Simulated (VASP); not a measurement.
Y2SiClF: relaxation of cell and atoms with PBE

The system is Y2SiClF.

```
CELL_PARAMETERS angstrom
3.73117 0.00000 0.00000
-1.86559 3.23129 0.00000
0.00000 0.00000 11.22579
ATOMIC_POSITIONS crystal
Y 0.00000 0.00000 0.00641
Y 0.33333 0.66667 0.45484
Si 0.00000 0.00000 0.27389
Cl 0.66667 0.33333 0.60150
F 0.00000 0.00000 0.82985
```

* Program: VASP 6.6.1
* Task: relaxation of cell and atoms
* Functional: PBE
* Potentials or basis: VASP PAW PBE potentials, release 64 (Y_sv, Si, Cl, F)
* Cutoff: 600 eV
* k mesh: 12 × 12 × 4
* Occupations: gaussian, width 0.1 eV
* Spin: no spin polarisation
* Dipole correction: no
* Further INCAR settings: ALGO = Normal; EDIFF = 1e-07; IBRION = 2; EDIFFG = -0.01; NSW = 100; ISIF = 3

```json
{
 "Relaxed volume": "27.13 Å³/atom",
 "Relaxed cell": "a = 3.737 Å, b = 3.737 Å, c = 11.215 Å, α = 90.00°, β = 90.00°, γ = 120.00°",
 "Space group after relaxing (to 0.1 Å)": "P3m1 (No. 156)",
 "Energy gained by relaxing": "0.3 meV/atom",
 "Ionic steps": "24",
 "Pressure after relaxing": "0.0 GPa",
 "Largest force after relaxing": "0.008 eV/Å",
 "Band gap on the k mesh": "zero (bands 20 and 21 overlap by 1.22 eV)"
}
```

Forces in eV/Å, atoms in the order of the input:
```
Y    0.000  0.000  0.000
Y    0.000  0.000 -0.008
Si   0.000  0.000 -0.001
Cl   0.000  0.000  0.003
F    0.000  0.000  0.006
```

The path:
| step | energy change (eV) | largest force (eV/Å) | pressure (GPa) | volume (Å³) |
| --- | --- | --- | --- | --- |
| 1 | 0.0000 | 0.1199 | 0.02 | 135.34 |
| 2 | -0.0009 | 0.0736 | -0.11 | 135.41 |
| 3 | -0.0009 | 0.0750 | -0.11 | 135.41 |
| 4 | -0.0013 | 0.0268 | 0.05 | 135.19 |
| 5 | -0.0013 | 0.0184 | 0.02 | 135.22 |
| 6 | -0.0013 | 0.0183 | 0.02 | 135.23 |
| 7 | -0.0013 | 0.0141 | 0.02 | 135.27 |
| 8 | -0.0013 | 0.0101 | 0.01 | 135.35 |
| 9 | -0.0013 | 0.0118 | 0.00 | 135.38 |
| 10 | -0.0014 | 0.0305 | -0.03 | 135.49 |
| 11 | -0.0014 | 0.0301 | -0.03 | 135.50 |
| 12 | -0.0014 | 0.0280 | -0.03 | 135.51 |
| 13 | -0.0014 | 0.0248 | -0.03 | 135.54 |
| 14 | -0.0014 | 0.0181 | -0.02 | 135.59 |
| 15 | -0.0014 | 0.0163 | -0.01 | 135.69 |
| 16 | -0.0014 | 0.0135 | -0.01 | 135.65 |
| 17 | -0.0014 | 0.0124 | -0.01 | 135.65 |
| 18 | -0.0014 | 0.0101 | 0.00 | 135.63 |
| 19 | -0.0015 | 0.0145 | 0.03 | 135.59 |
| 20 | -0.0015 | 0.0124 | 0.02 | 135.60 |
| 21 | -0.0015 | 0.0156 | 0.01 | 135.61 |
| 22 | -0.0015 | 0.0161 | 0.01 | 135.62 |
| 23 | -0.0015 | 0.0140 | 0.01 | 135.62 |
| 24 | -0.0015 | 0.0081 | 0.00 | 135.64 |

Final structure:
```
CELL_PARAMETERS angstrom
3.73704 0.00000 0.00000
-1.86852 3.23637 0.00000
0.00000 0.00000 11.21546
ATOMIC_POSITIONS crystal
Y 0.00000 0.00000 0.00768
Y 0.33333 0.66667 0.45354
Si 0.00000 0.00000 0.27390
Cl 0.66667 0.33333 0.60074
F 0.00000 0.00000 0.83063
```

Levels at points of the mesh, in eV from the Fermi level:
| k point | band 16 | band 17 | band 18 | band 19 | band 20 | band 21 | band 22 | band 23 | band 24 |
| --- | --- | --- | --- | --- | --- | --- | --- | --- | --- |
| (0.00, 0.00, 0.00) | -4.10 | -4.10 | -2.76 | -1.41 | 1.15 | 1.29 | 1.29 | 1.93 | 1.93 |
| (0.50, 0.00, 0.00) | -4.43 | -4.19 | -2.49 | -1.19 | -0.39 | 0.25 | 0.81 | 1.35 | 2.71 |
| (0.00, 0.00, 0.50) | -4.10 | -4.10 | -2.86 | -1.42 | 1.16 | 1.29 | 1.29 | 1.93 | 1.93 |
| (0.50, 0.00, 0.50) | -4.49 | -4.19 | -2.49 | -1.14 | -0.40 | 0.24 | 0.82 | 1.34 | 2.71 |

Run time: 71 min on 1 thread of Intel Xeon 8259CL, with other jobs on the host, peak memory 0.53 GiB.
